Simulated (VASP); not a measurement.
# SiO2 (fluorite type) (Fm-3m) in VASP: a series of runs, part 2 of 2

VASP 6.6.1.

### 3 Electric field gradients, PBE

Contents of INCAR:

```
SYSTEM = SiO2
PREC = Accurate
ENCUT = 520
EDIFF = 1E-8
ISMEAR = -1
SIGMA = 0.05
LREAL = .False.
LASPH = .True.
NELM = 60
ALGO = Normal
ISIF = 2
LWAVE = .False.
LCHARG = .False.
GGA = PE
LEFG = .True.
NBANDS = 15
```

Contents of KPOINTS:

```
regular mesh
0
Gamma
  12 12 12
  0 0 0
```

Contents of POSCAR:

```
SiO2
1.0
    0.0000000000      2.2903572460      2.2903572460
    2.2903572460      0.0000000000      2.2903572460
    2.2903572460      2.2903572460      0.0000000000
Si O
1 2
Direct
    0.0000000000      0.0000000000      0.0000000000
    0.2500000000      0.2500000000      0.2500000000
    0.7500000000      0.7500000000      0.7500000000
```

Potentials or basis: VASP PAW PBE potentials, release 64 (Si, O).

On the command line:

```
cat potpaw_PBE.64/Si/POTCAR potpaw_PBE.64/O/POTCAR > POTCAR
mpirun -np 1 vasp_std > vasp.out
```

OUTCAR:

```text
SYSTEM = SiO2
   PREC = Accurate
   ENCUT = 520
   EDIFF = 1E-8
   ISMEAR = -1
   LREAL = .False.
   LASPH = .True.
   NELM = 60
   ISIF = 2
   GGA = PE

 ion  position               nearest neighbor table
   1  0.000  0.000  0.000-   3 1.98   3 1.98   3 1.98   2 1.98   3 1.98   2 1.98   2 1.98   2 1.98

   2  0.250  0.250  0.250-   1 1.98   1 1.98   1 1.98   1 1.98
   3  0.750  0.750  0.750-   1 1.98   1 1.98   1 1.98   1 1.98

  LATTYP: Found a face centered cubic cell.
 ALAT       =     4.5807144920

  Lattice vectors:

 A1 = (   0.0000000000,   2.2903572460,   2.2903572460)
 A2 = (   2.2903572460,   0.0000000000,   2.2903572460)
 A3 = (   2.2903572460,   2.2903572460,   0.0000000000)

Analysis of symmetry for initial positions (statically):
=====================================================================
 Subroutine PRICEL returns:
 Original cell was already a primitive cell.

 Routine SETGRP: Setting up the symmetry group for a
 face centered cubic supercell.

 Subroutine GETGRP returns: Found 48 space group operations
 (whereof 48 operations were pure point group operations)
 out of a pool of 48 trial point group operations.

The static configuration has the point symmetry O_h .

Analysis of symmetry for dynamics (positions and initial velocities):
=====================================================================
 Subroutine PRICEL returns:
 Original cell was already a primitive cell.

 Routine SETGRP: Setting up the symmetry group for a
 face centered cubic supercell.

 Subroutine GETGRP returns: Found 48 space group operations
 (whereof 48 operations were pure point group operations)
 out of a pool of 48 trial point group operations.

The dynamic configuration has the point symmetry O_h .

 Subroutine INISYM returns: Found 48 space group operations
 (whereof 48 operations are pure point group operations),
 and found     1 'primitive' translations

----------------------------------------------------------------------------------------

                                     Primitive cell

  volume of cell :      24.0292

  direct lattice vectors                    reciprocal lattice vectors
     0.000000000  2.290357246  2.290357246    -0.218306555  0.218306555  0.218306555
     2.290357246  0.000000000  2.290357246     0.218306555 -0.218306555  0.218306555
     2.290357246  2.290357246  0.000000000     0.218306555  0.218306555 -0.218306555

  length of vectors
     3.239054280  3.239054280  3.239054280     0.378118045  0.378118045  0.378118045

  position of ions in fractional coordinates (direct lattice)
     0.000000000  0.000000000  0.000000000
     0.250000000  0.250000000  0.250000000
     0.750000000  0.750000000  0.750000000

  ion indices of the primitive-cell ions
   primitive index   ion index
                 1           1
                 2           2
                 3           3

----------------------------------------------------------------------------------------

 KPOINTS: regular mesh

Automatic generation of k-mesh.
 Grid dimensions read from file:
[... 84 lines left out ...]
     AMIX     =   0.40;   BMIX     =  1.00
     AMIX_MAG =   1.60;   BMIX_MAG =  1.00
  volume/ion in A,a.u.               =       8.01        54.05
  Fermi-wavevector in a.u.,A,eV,Ry     =   1.429557  2.701472 27.805334  2.043634
  Thomas-Fermi vector in A             =   2.549498
   LORBIT       =      0    0 simple, 1 ext, 2 COOP (PROOUT), +10 PAW based schemes
   GGA     = PE    functional components
   LHFCALC =     F    Hartree Fock is set to
   AEXX    =    0.0000 exact exchange contribution
   IVDW    =     0    specifies the selected vdW correction
   LEPSILON=     F    determine dielectric tensor
   LRPA    =     F    only Hartree local field effects (RPA)
 non-spin polarized calculation
  energy-cutoff  :      520.00
  volume of cell :       24.03
 maximum number of plane-waves:       661
   NGX = 13   NGY = 13   NGZ = 13

 number of electron      16.0000011 magnetization

 Free energy of the ion-electron system (eV)
  ---------------------------------------------------
  ext. energy  EPLUGINS =         0.00000000
  ---------------------------------------------------
  free energy    TOTEN  =       -19.92953155 eV

  energy without entropy =      -19.92953155  energy(sigma->0) =      -19.92953155

 E-fermi :  10.0286     XC(G=0): -12.2406

 val. band max:        9.1149097368   @ k =   0.5000   0.5000   0.0000
 cond. band min:      10.8732521144   @ k =   0.0000   0.0000   0.0000
 fundamental gap:      1.7583423776
 Fermi energy:        10.0286278719

 k-point     1 :       0.0000    0.0000    0.0000
  band No.  band energies     occupation
      1     -13.4453      2.00000
      2      -6.9249      2.00000
      3       3.5340      2.00000
      4       3.5340      2.00000
      5       3.5340      2.00000
      6       6.9202      2.00000
      7       6.9202      2.00000
      8       6.9202      2.00000
      9      10.8733      0.00000
     10      14.9809      0.00000
     11      14.9809      0.00000
     12      14.9809      0.00000
     13      21.5200      0.00000
     14      21.5200      0.00000
[... 401 lines left out ...]
      2     -10.0103      2.00000
      3       0.4230      2.00000
      4       2.5914      2.00000
      5       3.0966      2.00000
      6       5.0569      2.00000
      7       5.8394      2.00000
      8       7.2101      2.00000
      9      14.4992      0.00000
     10      18.6763      0.00000
     11      18.8944      0.00000
     12      19.1234      0.00000
     13      20.7888      0.00000
     14      23.5648      0.00000
     15      28.0698      0.00000

 [... further k-points ...]
[... 5 lines left out ...]
  --------------------------------------------------------------------------------------
  -------------------------------------------------------------------------------------
  Total        0.0565326      0.0565326      0.0565326      0.0000000      0.0000000     -0.0000000
  in kB        3.7693782      3.7693782      3.7693782      0.0000000      0.0000000     -0.0000000
  external PRESSURE =       3.7693782 kB  Pullay stress =       0.0000000 kB

 VOLUME and BASIS-vectors are now :
 -----------------------------------------------------------------------------
  energy-cutoff  :      520.00
  volume of cell :       24.03
      direct lattice vectors                 reciprocal lattice vectors
     0.000000000  2.290357246  2.290357246    -0.218306555  0.218306555  0.218306555
     2.290357246  0.000000000  2.290357246     0.218306555 -0.218306555  0.218306555
     2.290357246  2.290357246  0.000000000     0.218306555  0.218306555 -0.218306555

 POSITION                                       TOTAL-FORCE (eV/Angst)
 -----------------------------------------------------------------------------------
      0.00000      0.00000      0.00000         0.000000     -0.000000     -0.000000
      1.14518      1.14518      1.14518        -0.000000     -0.000000     -0.000000
      3.43554      3.43554      3.43554         0.000000      0.000000      0.000000
 -----------------------------------------------------------------------------------
    total drift:                                0.000000      0.000000      0.000000

  FREE ENERGIE OF THE ION-ELECTRON SYSTEM (eV)
  ---------------------------------------------------
  free  energy   TOTEN  =       -19.9295315493 eV

  energy  without entropy=      -19.9295315491  energy(sigma->0) =      -19.92953155

 Electric field gradients (V/A^2)
---------------------------------------------------------------------
 ion       V_xx      V_yy      V_zz      V_xy      V_xz      V_yz
---------------------------------------------------------------------
   1      -0.000    -0.000     0.000    -0.000    -0.000    -0.000
   2      -0.000    -0.000     0.000     0.003     0.003     0.003
   3      -0.000    -0.000     0.000     0.003     0.003     0.003
---------------------------------------------------------------------

 Electric field gradients after diagonalization (V/A^2)
 (convention: |V_zz| > |V_xx| > |V_yy|)
----------------------------------------------------------------------
 ion       V_xx      V_yy      V_zz     asymmetry (V_yy - V_xx)/ V_zz
----------------------------------------------------------------------
   1       0.000     0.000    -0.000       0.000
   2      -0.003    -0.003     0.006       0.000
   3      -0.003    -0.003     0.006       0.000
----------------------------------------------------------------------

           NMR quadrupolar parameters

 Cq : quadrupolar parameter    Cq=e*Q*V_zz/h
 eta: asymmetry parameters     (V_yy - V_xx)/ V_zz
 Q  : nuclear electric quadrupole moment in mb (millibarn)
----------------------------------------------------------------------
 ion       Cq(MHz)       eta       Q (mb)
----------------------------------------------------------------------
   1      -0.000       0.000       1.000
   2       0.000       0.000       1.000
   3       0.000       0.000       1.000
----------------------------------------------------------------------
```

OSZICAR:

```text
N       E                     dE             d eps       ncg     rms          rms(c)
DAV:   1     0.496065617111E+02    0.49607E+02   -0.86463E+03  2264   0.100E+03
DAV:   2    -0.205859313834E+02   -0.70192E+02   -0.62347E+02  2855   0.216E+02
DAV:   3    -0.226080616867E+02   -0.20221E+01   -0.20162E+01  2587   0.349E+01
DAV:   4    -0.226156189781E+02   -0.75573E-02   -0.75569E-02  2685   0.249E+00
DAV:   5    -0.226156592715E+02   -0.40293E-04   -0.40293E-04  2601   0.175E-01    0.108E+01
DAV:   6    -0.199255598874E+02    0.26901E+01   -0.52828E+00  2209   0.213E+01    0.389E+00
DAV:   7    -0.199302053596E+02   -0.46455E-02   -0.25369E-01  2664   0.414E+00    0.171E+00
DAV:   8    -0.199275946050E+02    0.26108E-02   -0.15662E-02  2251   0.132E+00    0.499E-01
DAV:   9    -0.199292651349E+02   -0.16705E-02   -0.25669E-03  2419   0.496E-01    0.173E-01
DAV:  10    -0.199295385244E+02   -0.27339E-03   -0.60241E-04  2314   0.185E-01    0.299E-02
DAV:  11    -0.199295267204E+02    0.11804E-04   -0.33697E-05  2867   0.511E-02    0.794E-03
DAV:  12    -0.199295313475E+02   -0.46271E-05   -0.57417E-06  2244   0.183E-02    0.254E-03
DAV:  13    -0.199295314717E+02   -0.12419E-06   -0.65060E-08  2783   0.201E-03    0.196E-03
DAV:  14    -0.199295315443E+02   -0.72541E-07   -0.18311E-08  2336   0.119E-03    0.181E-04
DAV:  15    -0.199295315493E+02   -0.50588E-08   -0.58905E-10  1885   0.204E-04
   1 F= -.19929532E+02 E0= -.19929532E+02  d E =-.187257E-09
```

Wall time 8.2 s (1 thread of Intel Xeon 6975P-C (Granite Rapids), shared host); peak memory 0.14 GiB.

Results:

```
Free energy            : -19.9295 eV
Pressure               : 0.4 GPa
Band gap on the k mesh : 1.76 eV, indirect (least direct gap 2.01 eV)
```

Levels at points of the mesh, in eV from the valence-band top:
| k point | band 6 | band 7 | band 8 | band 9 | band 10 | band 11 |
| --- | --- | --- | --- | --- | --- | --- |
| (0.00, 0.00, 0.00) | -2.19 | -2.19 | -2.19 | 1.76 | 5.87 | 5.87 |
| (0.50, 0.00, 0.00) | -4.97 | -4.30 | -4.30 | 5.70 | 9.61 | 9.81 |
| (0.50, 0.50, 0.00) | -0.95 | -0.95 | 0.00 | 2.01 | 7.87 | 11.00 |

Caveat: without QUAD_EFG the Cq values of the log hold for a quadrupole moment of 1 mb, not for the nuclei. A k mesh can miss the band edges.

### 4 Density of states, PBE

POSCAR is that of step 3.

Contents of INCAR.step1:

```
PREC = Accurate ; ENCUT = 520
EDIFF = 1E-6 ; ISMEAR = -1
SIGMA = 0.05 ; LREAL = False
LASPH = True ; NELM = 100
ALGO = Normal ; ISIF = 2
LWAVE = False ; LCHARG = True
GGA = PE ; NBANDS = 15
```

Contents of KPOINTS.step1:

```
regular mesh
0
Gamma
  12 12 12
```

Contents of INCAR.step2:

```
PREC = Accurate ; ENCUT = 520
EDIFF = 1E-6 ; ISMEAR = -5
SIGMA = 0.05 ; LREAL = False
LASPH = True ; NELM = 100
ALGO = Normal ; ISIF = 2
LWAVE = False ; LCHARG = False
GGA = PE ; LORBIT = 10
NEDOS = 1001 ; ICHARG = 11
```

Contents of KPOINTS.step2:

```
regular mesh
0
Gamma
  18 18 18
```

On the command line:

```
cat potpaw_PBE.64/Si/POTCAR potpaw_PBE.64/O/POTCAR > POTCAR
cp INCAR.step1 INCAR
cp KPOINTS.step1 KPOINTS
mpirun -np 1 vasp_std > vasp.out
cp INCAR.step2 INCAR
cp KPOINTS.step2 KPOINTS
mpirun -np 1 vasp_std > vasp.out
```

Run time: 16 s. Hardware: 1 thread of Intel Xeon 6975P-C (Granite Rapids), shared host; peak memory 0.17 GiB.

Results (log left out):

```yaml
Valence_electrons_inside_the_program's_atomic_spheres: Si 1.24; O 5.13
```

Levels at points of the mesh, in eV from the valence-band top:
```
           k point  band 6  band 7  band 8  band 9  band 10  band 11
(0.00, 0.00, 0.00)   -2.19   -2.19   -2.19    1.76     5.87     5.87
(0.50, 0.00, 0.00)   -4.97   -4.30   -4.30    5.70     9.61     9.81
(0.50, 0.50, 0.00)   -0.95   -0.95    0.00    2.01     7.87    11.00
```
